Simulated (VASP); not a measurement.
Write the native input for VASP 6.6.1 that does the following.

* Task: single point
* Functional: RPBE
* Potentials or basis: VASP PAW PBE potentials, release 64 (Fe)
* Cutoff: 520 eV
* k mesh: 24 × 24 × 13
* Occupations: fermi-dirac, width 0.1 eV
* Spin: no spin polarisation
* Dipole correction: no
* Further INCAR settings: ALGO = Normal; EDIFF = 1e-06; NBANDS = 15

The structure of Fe lies in POSCAR:

```
Fe
1.0
    2.4789035963      0.0000000000      0.0000000000
   -1.2394517982      2.1467934879      0.0000000000
    0.0000000000      0.0000000000      3.9204861124
Fe
2
Direct
    0.3333333333      0.6666666667      0.2500000000
    0.6666666667      0.3333333333      0.7500000000
```

One way to write it, as run:

INCAR

```
SYSTEM = Fe
ALGO = Normal ; EDIFF = 1E-6
ENCUT = 520 ; GGA = RP
ISIF = 2 ; ISMEAR = -1
LASPH = .True. ; LCHARG = .False.
LREAL = .False. ; LWAVE = .False.
NBANDS = 15 ; NELM = 80
PREC = Accurate ; SIGMA = 0.1
```

KPOINTS

```
k-points
0
Gamma
  24 24 13
  0 0 0
```

Potentials or basis: VASP PAW PBE potentials, release 64 (Fe).

Run with:

```console
$ cat potpaw_PBE.64/Fe/POTCAR > POTCAR
$ mpirun -np 1 vasp_std > vasp.out
```

Results of the run:

- Pressure: -0.5 GPa
- Band gap on the k mesh: zero (band 8 reaches 7.66 eV, above the bottom of band 9 at 5.85 eV)

Caveat: the PAW data sets were made with another functional, which shifts forces and pressure a little; the run has no spin polarisation.

Run time: 61 s on 1 thread of Intel(R) Xeon(R) Platinum 8488C (Sapphire Rapids), on a shared host, peak memory 0.22 GiB.
